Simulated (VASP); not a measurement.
Input of a VASP 6.6.1 run:

Contents of INCAR:

```
  PREC = Accurate
  ENCUT = 400
  EDIFF = 1E-6
  ISMEAR = 1
  SIGMA = 0.1
  LREAL = F
  LASPH = T
  NELM = 120
  ALGO = Normal
  ISIF = 2
  LWAVE = F
  LCHARG = F
  LDIPOL = T
  IDIPOL = 3
  DIPOL = 0.5 0.5 0.500
  GGA = PE
  NBANDS = 51
  GGA_COMPAT = F
  NELMDL = -8
```

File KPOINTS:

```
regular mesh
0
Gamma
  16 16 1
```

Contents of POSCAR:

```
Cr
1.0
    2.8479563420      0.0000000000      0.0000000000
    1.4239781710      2.0138092420      0.0000000000
    0.0000000000      0.0000000000     28.0828554510
Cr
7
Direct
    0.0000000000      0.0000000000      0.2874856692
    0.5000000000      0.0000000000      0.3561264573
    0.0000000000      0.0000000000      0.4282772538
    0.5000000000      0.0000000000      0.5000000015
    0.0000000000      0.0000000000      0.5717227467
    0.5000000000      0.0000000000      0.6438735421
    0.0000000000      0.0000000000      0.7125143293
```

Potentials or basis: VASP PAW PBE potentials, release 64 (Cr_pv).

Command:

```bash
$ cat potpaw_PBE.64/Cr_pv/POTCAR > POTCAR
$ mpirun -np 1 vasp_std > vasp.out
```

What does it give for the largest force?

0.011 eV/Å.

Predict the band gap on the k mesh.

zero (bands 42 and 43 overlap by 1.61 eV).

Forces on the atoms (eV/Å):
```
Cr   0.000  0.000  0.011
Cr   0.000  0.000  0.006
Cr   0.000  0.000 -0.003
Cr   0.000  0.000  0.000
Cr   0.000  0.000  0.003
Cr   0.000  0.000 -0.006
Cr   0.000  0.000 -0.011
```

Caveat: the run has no spin polarisation. Spin polarisation is off, so any magnetic state and its effect on volume and gap are missing.

The PBE single point behind this (7 atoms in its input) took 27 min (wall time) on one MPI rank of Intel Xeon 8259CL. The host was shared with other jobs, which can slow a run.
